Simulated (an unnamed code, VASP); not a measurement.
One calculation of AlRu3, two programs

```
CELL_PARAMETERS angstrom
1.65864 -2.35898 0.00000
1.65864 2.35898 0.00000
0.00000 0.00000 9.18839
ATOMIC_POSITIONS crystal
Al 0.00000 0.00000 0.00000
Ru 0.50000 0.50000 0.74799
Ru 0.00000 0.00000 0.50000
Ru 0.50000 0.50000 0.25201
```

Alike in both runs: task single point; functional PBEsol; k mesh 16 × 16 × 6; occupations gaussian, width 0.1 eV; no spin polarisation.

|  | VASP | unnamed code |
| --- | --- | --- |
| version | VASP 6.6.1 | unnamed code |
| potentials or method | VASP PAW PBE potentials, release 64 (Al, Ru_pv) | scalar-relativistic, plane waves, PAW |
| plane-wave cutoff (eV) | 520 | 420 |
| valence electrons in the cell | 45 | 51 |

The unnamed code gave:

* gap on the k mesh at the Fermi level (eV): none
* pressure (GPa): -36.4
* traceless stress, the component that is largest in VASP (GPa): 4.53
* rms of the force components (eV/Å): 0.097

**Question.** What did VASP give for the same quantities?

**Answer.** gap on the k mesh at the Fermi level (eV): none; pressure (GPa): -36.5; traceless stress, the component that is largest in VASP (GPa): 4.53; rms of the force components (eV/Å): 0.098.

VASP's potentials were made for PBE, not for PBEsol. Atom by atom the forces differ by 0.001 eV/Å (rms over components). A gap of «none» marks a metal or a gap that the smearing closes. Both programs put the cell under strong tension, so it lies far from rest at this level. VASP's potentials hold 45 valence electrons a cell and the unnamed code's 51, so a difference there can come from the potentials and not from the codes.

Noted on VASP's run: the cell as given lies far from equilibrium.
